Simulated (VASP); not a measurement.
Input of a VASP 6.6.1 run:

The input INCAR:

```
SYSTEM = Pb
  ALGO = Normal
  EDIFF = 1E-6
  EDIFFG = -0.02
  ENCUT = 600
  GGA = PS
  IBRION = 2
  ISIF = 3
  ISMEAR = 1
  LASPH = .True.
  LCHARG = .False.
  LREAL = .False.
  LWAVE = .False.
  NELM = 60
  NSW = 80
  PREC = Accurate
  PSTRESS = 200.0
  SIGMA = 0.05
```

The input KPOINTS:

```
k-points
0
Gamma
  15 15 15
  0 0 0
```

File POSCAR:

```
Pb
1.0
   -1.9796600000      1.9796600000      1.9796600000
    1.9796600000     -1.9796600000      1.9796600000
    1.9796600000      1.9796600000     -1.9796600000
Pb
1
Direct
    0.0000000000      0.0000000000      0.0000000000
```

Potentials or basis: VASP PAW PBE potentials, release 64 (Pb_d).

Launch:

```sh
$ cat potpaw_PBE.64/Pb_d/POTCAR > POTCAR
$ mpirun -np 1 vasp_std > vasp.out
```

What does it give for the band gap on the k mesh?

Zero (bands 7 and 8 overlap by 13.02 eV).

Estimate the relaxed cell.

a = 3.127 Å, b = 3.127 Å, c = 3.127 Å, α = 109.47°, β = 109.47°, γ = 109.47°.

What does it give for the relaxed volume?

23.54 Å³/atom.

Final structure:
```
Pb
1.0
    -1.80553    1.80553    1.80553
     1.80553   -1.80553    1.80553
     1.80553    1.80553   -1.80553
Pb
1
Cartesian
  0.0000 0.0000 0.0000
```

Caveat: the cell is relaxed towards a set pressure, so the run minimises the enthalpy, not the energy; the volume moved by over 15 % at a fixed basis, so the end points are rough; the PAW data sets were made with another functional, which shifts forces and pressure a little; spin-orbit coupling is left out, which moves the levels of the heavy elements.

Time and hardware: the PBEsol cell relaxation behind this took 68 s (wall time) on one MPI rank of Intel Xeon 6975P-C (Granite Rapids). The host was shared with other jobs, which can slow a run.
